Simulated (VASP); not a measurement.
# MgF (Fm-3m) in VASP: notebook

Runs on MgF. Level: PBE. Tasks: single point, relaxation of cell and atoms.

All numbers are computed with VASP 6.6.1; they aren't measurements. Logs are shortened: lines on timing, memory, paths and dates and some standing lists are left out, and cuts for length are marked.

## (1) The cell of the first run

The structure is cubic, space group Fm-3m (No. 225). The conventional cell has a = 4.917 Å, b = 4.917 Å, c = 4.917 Å, α = 90.00°, β = 90.00°, γ = 90.00°. Mg (site symmetry m-3m) has 6 F at 2.46 Å within 3.2 Å. Within 3.2 Å of F (site symmetry m-3m) lie 6 Mg at 2.46 Å.

## (2) Single point, PBE

INCAR reads:

```
SYSTEM = MgF
PREC = Accurate
ENCUT = 520
EDIFF = 1E-6
ISMEAR = 0
SIGMA = 0.1
LREAL = .False.
LASPH = .True.
NELM = 80
ALGO = Normal
ISIF = 2
LWAVE = .False.
LCHARG = .False.
GGA = PE
NBANDS = 12
```

KPOINTS reads:

```
regular mesh
0
Gamma
  20 20 20
  0 0 0
```

POSCAR reads:

```
MgF
1.0
    0.0000000000      2.4584544921      2.4584544921
    2.4584544921      0.0000000000      2.4584544921
    2.4584544921      2.4584544921      0.0000000000
Mg F
1 1
Direct
    0.0000000000      0.0000000000      0.0000000000
    0.5000000000      0.5000000000      0.5000000000
```

Potentials or basis: VASP PAW PBE potentials, release 64 (Mg, F).

On the command line:

```console
$ cat potpaw_PBE.64/Mg/POTCAR potpaw_PBE.64/F/POTCAR > POTCAR
$ mpirun -np 1 vasp_std > vasp.out
```

OUTCAR:

```text
SYSTEM = MgF
   PREC = Accurate
   ENCUT = 520
   EDIFF = 1E-6
   ISMEAR = 0
   LREAL = .False.
   LASPH = .True.
   NELM = 80
   ISIF = 2
   GGA = PE

 ion  position               nearest neighbor table
   1  0.000  0.000  0.000-   2 2.46   2 2.46   2 2.46   2 2.46   2 2.46   2 2.46
   2  0.500  0.500  0.500-   1 2.46   1 2.46   1 2.46   1 2.46   1 2.46   1 2.46

  LATTYP: Found a face centered cubic cell.
 ALAT       =     4.9169089842

  Lattice vectors:

 A1 = (   0.0000000000,   2.4584544921,   2.4584544921)
 A2 = (   2.4584544921,   0.0000000000,   2.4584544921)
 A3 = (   2.4584544921,   2.4584544921,   0.0000000000)

Analysis of symmetry for initial positions (statically):
=====================================================================
 Subroutine PRICEL returns:
 Original cell was already a primitive cell.

 Routine SETGRP: Setting up the symmetry group for a
 face centered cubic supercell.

 Subroutine GETGRP returns: Found 48 space group operations
 (whereof 48 operations were pure point group operations)
 out of a pool of 48 trial point group operations.

The static configuration has the point symmetry O_h .

Analysis of symmetry for dynamics (positions and initial velocities):
=====================================================================
 Subroutine PRICEL returns:
 Original cell was already a primitive cell.

 Routine SETGRP: Setting up the symmetry group for a
 face centered cubic supercell.

 Subroutine GETGRP returns: Found 48 space group operations
 (whereof 48 operations were pure point group operations)
 out of a pool of 48 trial point group operations.

The dynamic configuration has the point symmetry O_h .

 Subroutine INISYM returns: Found 48 space group operations
 (whereof 48 operations are pure point group operations),
 and found     1 'primitive' translations

----------------------------------------------------------------------------------------

                                     Primitive cell

  volume of cell :      29.7178

  direct lattice vectors                    reciprocal lattice vectors
     0.000000000  2.458454492  2.458454492    -0.203379807  0.203379807  0.203379807
     2.458454492  0.000000000  2.458454492     0.203379807 -0.203379807  0.203379807
     2.458454492  2.458454492  0.000000000     0.203379807  0.203379807 -0.203379807

  length of vectors
     3.476779685  3.476779685  3.476779685     0.352264159  0.352264159  0.352264159

  position of ions in fractional coordinates (direct lattice)
     0.000000000  0.000000000  0.000000000
     0.500000000  0.500000000  0.500000000

  ion indices of the primitive-cell ions
   primitive index   ion index
                 1           1
                 2           2

----------------------------------------------------------------------------------------

 KPOINTS: regular mesh

Automatic generation of k-mesh.
 Grid dimensions read from file:
 generate k-points for:   20   20   20

 Generating k-lattice:

  Cartesian coordinates                     Fractional coordinates (reciprocal lattice)
    -0.010168990  0.010168990  0.010168990     0.050000000  0.000000000  0.000000000
     0.010168990 -0.010168990  0.010168990     0.000000000  0.050000000  0.000000000
     0.010168990  0.010168990 -0.010168990     0.000000000  0.000000000  0.050000000

  Length of vectors
     0.017613208  0.017613208  0.017613208

  Shift w.r.t. Gamma in fractional coordinates (k-lattice)
     0.000000000  0.000000000  0.000000000

 Subroutine IBZKPT returns following result:
 ===========================================

 Found    256 irreducible k-points:

 Following reciprocal coordinates:
            Coordinates               Weight
  0.000000  0.000000  0.000000      1.000000
  0.050000  0.000000  0.000000      8.000000
  0.100000  0.000000  0.000000      8.000000
  0.150000  0.000000  0.000000      8.000000
  0.200000  0.000000  0.000000      8.000000
  0.250000  0.000000  0.000000      8.000000
[... 16 lines left out ...]
 -0.400000  0.050000  0.000000     24.000000
 -0.350000  0.050000  0.000000     24.000000
 [... further k-points ...]
   k-points           NKPTS =    256   k-points in BZ     NKDIM =    256   number of bands    NBANDS=     12
   number of dos      NEDOS =    301   number of ions     NIONS =      2
   total plane-waves  NPLWV =  21952
   dimension x,y,z NGX =    28 NGY =   28 NGZ =   28
   dimension x,y,z NGXF=    56 NGYF=   56 NGZF=   56
   ions per type =               1   1
   NGX,Y,Z   is equivalent  to a cutoff of  13.39, 13.39, 13.39 a.u.
   NGXF,Y,Z  is equivalent  to a cutoff of  26.78, 26.78, 26.78 a.u.
 SYSTEM =  MgF
   PREC   = accura    normal or accurate (medium, high low for compatibility)
   ISTART =      0    job   : 0-new  1-cont  2-samecut
   ICHARG =      2    charge: 1-file 2-atom 10-const
   ISPIN  =      1    spin polarized calculation?
   LNONCOLLINEAR =      F non collinear calculations
   LSORBIT =      F    spin-orbit coupling
   LASPH  =      T    aspherical Exc in radial PAW
   ENCUT  =  520.0 eV  38.22 Ry    6.18 a.u.   6.46  6.46  6.46*2*pi/ulx,y,z
   NELM   =     80;   NELMIN=  2; NELMDL= -5     # of ELM steps
   EDIFF  = 0.1E-05   stopping-criterion for ELM
   LREAL  =      F    real-space projection
   EDIFFG = 0.1E-04   stopping-criterion for IOM
   NSW    =      0    number of steps for IOM
   IBRION =     -1    ionic relax: 0-MD 1-quasi-New 2-CG
   NFREE  =      0    steps in history (QN), initial steepest desc. (CG)
   ISIF   =      2    stress and relaxation
   ISYM   =      2    0-nonsym 1-usesym 2-fastsym
   POTIM  = 0.5000    time-step for ionic-motion
   TEBEG  =    0.0;   TEEND  =   0.0 temperature during run
   PSTRESS=    0.0 pullay stress
   NELECT =       9.0000    total number of electrons
   NUPDOWN=      -1.0000    fix difference up-down
   EMIN   =  10.00;   EMAX   =-10.00  energy-range for DOS
   EFERMI =   0.00;   METHOD = LEGACY
   ISMEAR =     0;   SIGMA  =   0.10  broadening in eV -4-tet -1-fermi 0-gaus
   EFERMI_NEDOS =   21; number of points for ismear=-14 and -15
   IALGO  =     38    algorithm
   IMIX   =      4    mixing-type and parameters
     AMIX     =   0.40;   BMIX     =  1.00
     AMIX_MAG =   1.60;   BMIX_MAG =  1.00
  volume/ion in A,a.u.               =      14.86       100.27
  Fermi-wavevector in a.u.,A,eV,Ry     =   1.099386  2.077538 16.444673  1.208649
  Thomas-Fermi vector in A             =   2.235780
   LORBIT       =      0    0 simple, 1 ext, 2 COOP (PROOUT), +10 PAW based schemes
   GGA     = PE    functional components
   LHFCALC =     F    Hartree Fock is set to
   AEXX    =    0.0000 exact exchange contribution
   IVDW    =     0    specifies the selected vdW correction
   LEPSILON=     F    determine dielectric tensor
   LRPA    =     F    only Hartree local field effects (RPA)
 non-spin polarized calculation
 Gauss-broadening in eV      SIGMA  =   0.10
  energy-cutoff  :      520.00
  volume of cell :       29.72
 maximum number of plane-waves:       821
 NGX is ok and might be reduce to    28

 number of electron       9.0000009 magnetization

 Free energy of the ion-electron system (eV)
  ---------------------------------------------------
  ext. energy  EPLUGINS =         0.00000000
  ---------------------------------------------------
  free energy    TOTEN  =        -7.00293372 eV

  energy without entropy =       -7.00079102  energy(sigma->0) =       -7.00186237

 E-fermi :   4.6902     XC(G=0):  -9.1684

 val. band max:        4.6867423018   @ k =   0.4500   0.3000   0.0000
 cond. band min:       4.6947357055   @ k =   0.5000   0.0000   0.0000
 fundamental gap:      0.0079934036
 Fermi energy:         4.6901893610

 k-point     1 :       0.0000    0.0000    0.0000
  band No.  band energies     occupation
      1     -21.4628      2.00000
      2      -2.5696      2.00000
      3      -2.5696      2.00000
      4      -2.5696      2.00000
      5       0.1468      2.00000
      6      13.4482      0.00000
      7      13.4482      0.00000
      8      13.4482      0.00000
      9      16.0307      0.00000
     10      16.4429      0.00000
     11      16.4429      0.00000
     12      16.4429      0.00000

 k-point     2 :       0.0500    0.0000    0.0000
  band No.  band energies     occupation
      1     -21.4589      2.00000
      2      -2.6488      2.00000
      3      -2.5739      2.00000
      4      -2.5739      2.00000
      5       0.2610      2.00000
      6      12.9704      0.00000
      7      13.4485      0.00000
      8      13.4485      0.00000
      9      16.2325      0.00000
     10      16.2701      0.00000
     11      16.2701      0.00000
     12      16.7487      0.00000

 k-point     3 :       0.1000    0.0000    0.0000
  band No.  band energies     occupation
      1     -21.4478      2.00000
      2      -2.8515      2.00000
      3      -2.5864      2.00000
      4      -2.5864      2.00000
      5       0.5682      2.00000
      6      12.0495      0.00000
      7      13.4357      0.00000
      8      13.4357      0.00000
      9      15.9687      0.00000
     10      15.9687      0.00000
     11      16.1518      0.00000
     12      17.8402      0.00000

 k-point     4 :       0.1500    0.0000    0.0000
  band No.  band energies     occupation
      1     -21.4308      2.00000
      2      -3.1140      2.00000
      3      -2.6058      2.00000
      4      -2.6058      2.00000
      5       1.0035      2.00000
      6      11.0705      0.00000
      7      13.3755      0.00000
      8      13.3755      0.00000
      9      15.7512      0.00000
     10      15.7513      0.00000
     11      15.9768      0.00000
     12      19.1313      0.00000

 k-point     5 :       0.2000    0.0000    0.0000
  band No.  band energies     occupation
      1     -21.4090      2.00000
      2      -3.3886      2.00000
      3      -2.6300      2.00000
      4      -2.6300      2.00000
      5       1.5171      2.00000
      6      10.1239      0.00000
      7      13.2417      0.00000
      8      13.2417      0.00000
      9      15.6918      0.00000
     10      15.6918      0.00000
     11      15.7769      0.00000
     12      19.8186      0.00000
[... 228 lines left out ...]
      1     -21.3039      2.00000
      2      -4.2855      2.00000
      3      -2.7686      2.00000
      4      -2.7477      2.00000
      5       4.7216      0.65659
      6       6.0567      0.00000
      7      12.0252      0.00000
      8      12.3384      0.00000
      9      15.5195      0.00000
     10      16.3641      0.00000
     11      16.6518      0.00000
     12      20.7794      0.00000

 k-point    22 :      -0.4500    0.0500    0.0000
  band No.  band energies     occupation
      1     -21.3052      2.00000
      2      -4.2763      2.00000
      3      -2.7730      2.00000
      4      -2.7406      2.00000
      5       4.6175      1.69623
      6       6.1679      0.00000
      7      12.0074      0.00000
      8      12.3773      0.00000
      9      15.5442      0.00000
     10      16.4178      0.00000
     11      16.5418      0.00000
     12      20.8087      0.00000

 k-point    23 :      -0.4000    0.0500    0.0000
  band No.  band energies     occupation
      1     -21.3141      2.00000
      2      -4.2131      2.00000
      3      -2.7684      2.00000
      4      -2.7260      2.00000
      5       4.1147      2.00000
      6       6.7187      0.00000
      7      12.0479      0.00000
      8      12.4832      0.00000
      9      15.5799      0.00000
     10      16.3376      0.00000
     11      16.4215      0.00000
     12      20.9821      0.00000

 k-point    24 :      -0.3500    0.0500    0.0000
  band No.  band energies     occupation
      1     -21.3297      2.00000
      2      -4.0979      2.00000
      3      -2.7551      2.00000
      4      -2.7051      2.00000
      5       3.5250      2.00000
      6       7.4024      0.00000
      7      12.1415      0.00000
      8      12.6560      0.00000
      9      15.6399      0.00000
     10      16.0544      0.00000
     11      16.3800      0.00000
     12      21.2598      0.00000

 [... further k-points ...]

------------------------ aborting loop because EDIFF is reached ----------------------------------------

  FORCE on cell =-STRESS in cart. coord.  units (eV):
  Direction    XX          YY          ZZ          XY          YZ          ZX
  --------------------------------------------------------------------------------------
  -------------------------------------------------------------------------------------
  Total       -0.0795156     -0.0795156     -0.0795156      0.0000000      0.0000000      0.0000000
  in kB       -4.2869321     -4.2869321     -4.2869321      0.0000000      0.0000000      0.0000000
  external PRESSURE =      -4.2869321 kB  Pullay stress =       0.0000000 kB

 VOLUME and BASIS-vectors are now :
 -----------------------------------------------------------------------------
  energy-cutoff  :      520.00
  volume of cell :       29.72
      direct lattice vectors                 reciprocal lattice vectors
     0.000000000  2.458454492  2.458454492    -0.203379807  0.203379807  0.203379807
     2.458454492  0.000000000  2.458454492     0.203379807 -0.203379807  0.203379807
     2.458454492  2.458454492  0.000000000     0.203379807  0.203379807 -0.203379807

 POSITION                                       TOTAL-FORCE (eV/Angst)
 -----------------------------------------------------------------------------------
      0.00000      0.00000      0.00000         0.000000     -0.000000     -0.000000
      2.45845      2.45845      2.45845        -0.000000      0.000000      0.000000
 -----------------------------------------------------------------------------------
    total drift:                                0.000000      0.000000      0.000000

  FREE ENERGIE OF THE ION-ELECTRON SYSTEM (eV)
  ---------------------------------------------------
  free  energy   TOTEN  =        -7.0029337200 eV

  energy  without entropy=       -7.0007910218  energy(sigma->0) =       -7.00186237
```

Run time: 56 s. Hardware: 1 thread of Intel Xeon Platinum 8488C (Sapphire Rapids), shared host; peak memory 0.22 GiB.

What came out:

```yaml
Free_energy: -7.0029 eV
Pressure: -0.4 GPa
Band_gap_on_the_k_mesh: zero (an odd number of electrons rules out a gap without spin polarisation)
```

Caveat: an odd number of electrons without spin polarisation forces a metal; a magnetic or distorted state may lie lower.

## (3) Relaxation of cell and atoms, PBE

INCAR reads:

```
SYSTEM = MgF
PREC = Accurate ; ENCUT = 600
EDIFF = 1E-6 ; ISMEAR = 0
SIGMA = 0.1 ; LREAL = .False.
LASPH = .True. ; NELM = 60
ALGO = Normal ; ISIF = 3
LWAVE = .False. ; LCHARG = .False.
GGA = PE ; IBRION = 2
NSW = 100 ; EDIFFG = -0.01
```

KPOINTS reads:

```
Automatic mesh
0
Gamma
  20 20 20
  0 0 0
```

POSCAR is that of step 2.

Potentials or basis: VASP PAW PBE potentials, release 64 (Mg, F).

On the command line:

```console
$ cat potpaw_PBE.64/Mg/POTCAR potpaw_PBE.64/F/POTCAR > POTCAR
$ mpirun -np 1 vasp_std > vasp.out
```

Run time: 65 s. Hardware: 1 thread of Intel Xeon Platinum 8488C (Sapphire Rapids), shared host; peak memory 0.23 GiB.

Results (log left out):

```yaml
Free_energy: -7.0056 eV
Relaxed_volume: 14.71 Å³/atom
Relaxed_cell: a = 3.465 Å, b = 3.465 Å, c = 3.465 Å, α = 60.00°, β = 60.00°, γ = 60.00°
Space_group_after_relaxing_to_0.1_Å: Fm-3m (No. 225)
Energy_gained_by_relaxing: 0.2 meV/atom
Ionic_steps: 3
Pressure_after_relaxing: 0.0 GPa
Band_gap_on_the_k_mesh: zero (an odd number of electrons rules out a gap without spin polarisation)
```

Step by step:
```
step  energy change (eV)  largest force (eV/Å)  pressure (GPa)  volume (Å³)
   1              0.0000                0.0000           -0.54        29.72
   2             -0.0005                0.0000           -0.15        29.50
   3             -0.0005                0.0000            0.00        29.42
```

Final structure:
```yaml
crystal:
  lattice:
    - [0.00000, 2.45033, 2.45033]
    - [2.45033, 0.00000, 2.45033]
    - [2.45033, 2.45033, 0.00000]
  atoms:
    - { symbol: Mg, position: [0.00000, 0.00000, 0.00000] }
    - { symbol: F, position: [0.50000, 0.50000, 0.50000] }
```

Levels at points of the mesh, in eV from the Fermi level:
```csv
k point,band 2,band 3,band 4,band 5,band 6,band 7,band 8
"(0.00, 0.00, 0.00)",-7.32,-7.32,-7.32,-4.57,8.77,8.77,8.77
"(0.50, 0.00, 0.00)",-9.08,-7.50,-7.50,-0.01,1.34,7.70,7.70
"(0.50, 0.50, 0.00)",-8.79,-7.78,-7.78,1.04,2.40,3.72,7.39
```

Caveat: an odd number of electrons without spin polarisation forces a metal; a magnetic or distorted state may lie lower.
